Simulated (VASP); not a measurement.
# PbS (I4/mmm) in VASP: a series of runs, part 2 of 2

VASP 6.6.1.

## 3. Single point, PBE

The input, INCAR:

```
SYSTEM = PbS
PREC = Accurate ; ENCUT = 500
EDIFF = 1E-6 ; ISMEAR = 0
SIGMA = 0.02 ; LREAL = .FALSE.
LASPH = .TRUE. ; NELM = 120
ALGO = Normal ; ISIF = 2
LWAVE = .FALSE. ; LCHARG = .FALSE.
GGA = PE ; NBANDS = 28
GGA_COMPAT = .FALSE.
```

The input, KPOINTS:

```
regular mesh
0
G
  8 8 6
  0 0 0
```

The input, POSCAR:

```
PbS
1.0
    4.3230322712      0.0000000000      0.0000000000
    0.0000000000      4.3230322712      0.0000000000
    0.0000000000      0.0000000000      5.9825378765
Pb S
2 2
Direct
    0.0000000000      0.0000000000      0.0000000000
    0.5000000000      0.5000000000      0.5000000000
    0.5000000000      0.5000000000      0.0000000000
    0.0000000000      0.0000000000      0.5000000000
```

Potentials or basis: VASP PAW PBE potentials, release 64 (Pb_d, S).

Command:

```sh
cat potpaw_PBE.64/Pb_d/POTCAR potpaw_PBE.64/S/POTCAR > POTCAR
mpirun -np 1 vasp_std > vasp.out
```

OUTCAR:

```text
SYSTEM = PbS
   PREC = Accurate
   ENCUT = 500
   EDIFF = 1E-6
   ISMEAR = 0
   LREAL = .FALSE.
   LASPH = .TRUE.
   NELM = 120
   ISIF = 2
   GGA = PE

 ion  position               nearest neighbor table
   1  0.000  0.000  0.000-   4 2.99   4 2.99   3 3.06   3 3.06   3 3.06   3 3.06
   2  0.500  0.500  0.500-   3 2.99   3 2.99   4 3.06   4 3.06   4 3.06   4 3.06
   3  0.500  0.500  0.000-   2 2.99   2 2.99   1 3.06   1 3.06   1 3.06   1 3.06
   4  0.000  0.000  0.500-   1 2.99   1 2.99   2 3.06   2 3.06   2 3.06   2 3.06

  LATTYP: Found a simple tetragonal cell.
 ALAT       =     4.3230322712
 C/A-ratio  =     1.3838753683

  Lattice vectors:

 A1 = (   4.3230322712,   0.0000000000,   0.0000000000)
 A2 = (   0.0000000000,   4.3230322712,   0.0000000000)
 A3 = (   0.0000000000,   0.0000000000,   5.9825378765)

Analysis of symmetry for initial positions (statically):
=====================================================================
 Subroutine PRICEL returns following result:

  LATTYP: Found a body centered tetragonal cell.
 ALAT       =     4.3230322712
[... 190 lines left out ...]

 E-fermi :   5.0230     XC(G=0):  -9.3604

 val. band max:        4.8908693491   @ k =   0.5000   0.0000   0.5000
 cond. band min:       5.4725027479   @ k =   0.5000   0.0000   0.5000
 fundamental gap:      0.5816333988
 Fermi energy:         5.0230093852

 k-point     1 :       0.0000    0.0000    0.0000
  band No.  band energies     occupation
      1     -11.8698      2.00000
      2     -11.8086      2.00000
      3     -11.7886      2.00000
      4     -11.7807      2.00000
      5     -11.7807      2.00000
      6     -11.7738      2.00000
[... 733 lines left out ...]
     27      12.0817      0.00000
     28      12.0817      0.00000

 [... further k-points ...]

------------------------ aborting loop because EDIFF is reached ----------------------------------------

  FORCE on cell =-STRESS in cart. coord.  units (eV):
  Direction    XX          YY          ZZ          XY          YZ          ZX
  --------------------------------------------------------------------------------------
  -------------------------------------------------------------------------------------
  Total       -1.5450632     -1.5450632     -0.0498948      0.0000000     -0.0000000      0.0000000
  in kB      -22.1408561    -22.1408561     -0.7149961      0.0000000     -0.0000000      0.0000000
  external PRESSURE =     -14.9989028 kB  Pullay stress =       0.0000000 kB

 VOLUME and BASIS-vectors are now :
 -----------------------------------------------------------------------------
  energy-cutoff  :      500.00
  volume of cell :      111.81
      direct lattice vectors                 reciprocal lattice vectors
     4.323032271  0.000000000  0.000000000     0.231319115  0.000000000  0.000000000
     0.000000000  4.323032271  0.000000000     0.000000000  0.231319115  0.000000000
     0.000000000  0.000000000  5.982537877     0.000000000  0.000000000  0.167153141

 POSITION                                       TOTAL-FORCE (eV/Angst)
 -----------------------------------------------------------------------------------
      0.00000      0.00000      0.00000        -0.000000     -0.000000     -0.000000
      2.16152      2.16152      2.99127         0.000000      0.000000      0.000000
      2.16152      2.16152      0.00000         0.000000      0.000000     -0.000000
      0.00000      0.00000      2.99127        -0.000000     -0.000000     -0.000000
 -----------------------------------------------------------------------------------
    total drift:                                0.000000      0.000000     -0.000000

  FREE ENERGIE OF THE ION-ELECTRON SYSTEM (eV)
  ---------------------------------------------------
  free  energy   TOTEN  =       -17.5121750539 eV

  energy  without entropy=      -17.5121750539  energy(sigma->0) =      -17.51217505
```

OSZICAR:

```text
N       E                     dE             d eps       ncg     rms          rms(c)
DAV:   1     0.407679701740E+03    0.40768E+03   -0.18035E+04  3360   0.145E+03
DAV:   2     0.276544685193E+02   -0.38003E+03   -0.36879E+03  3444   0.393E+02
DAV:   3    -0.164444588739E+02   -0.44099E+02   -0.42969E+02  4356   0.151E+02
DAV:   4    -0.185148146184E+02   -0.20704E+01   -0.20624E+01  3920   0.345E+01
DAV:   5    -0.186088768418E+02   -0.94062E-01   -0.94053E-01  4708   0.748E+00    0.594E+00
DAV:   6    -0.174925889753E+02    0.11163E+01   -0.27654E+00  4644   0.984E+00    0.380E+00
DAV:   7    -0.175054015852E+02   -0.12813E-01   -0.40082E-01  3540   0.252E+00    0.263E+00
DAV:   8    -0.175182638288E+02   -0.12862E-01   -0.72289E-02  3960   0.231E+00    0.139E+00
DAV:   9    -0.175117381805E+02    0.65256E-02   -0.16514E-02  4660   0.105E+00    0.328E-01
DAV:  10    -0.175121438386E+02   -0.40566E-03   -0.25269E-03  4080   0.253E-01    0.120E-01
DAV:  11    -0.175121745569E+02   -0.30718E-04   -0.12329E-04  3916   0.903E-02    0.304E-02
DAV:  12    -0.175121756900E+02   -0.11332E-05   -0.76694E-06  3572   0.222E-02    0.513E-03
DAV:  13    -0.175121750539E+02    0.63616E-06   -0.27576E-06  2696   0.915E-03
   1 F= -.17512175E+02 E0= -.17512175E+02  d E =-.129466E-22
```

Wall time 1.8 min (1 thread of Intel Xeon 8259CL, shared host); peak memory 0.3 GiB.

Results:

```
Free energy            : -17.5122 eV
Pressure               : -1.5 GPa
Band gap on the k mesh : 0.58 eV
```

Caveat: spin-orbit coupling is left out, which moves the levels of the heavy elements. A k mesh can miss the band edges.
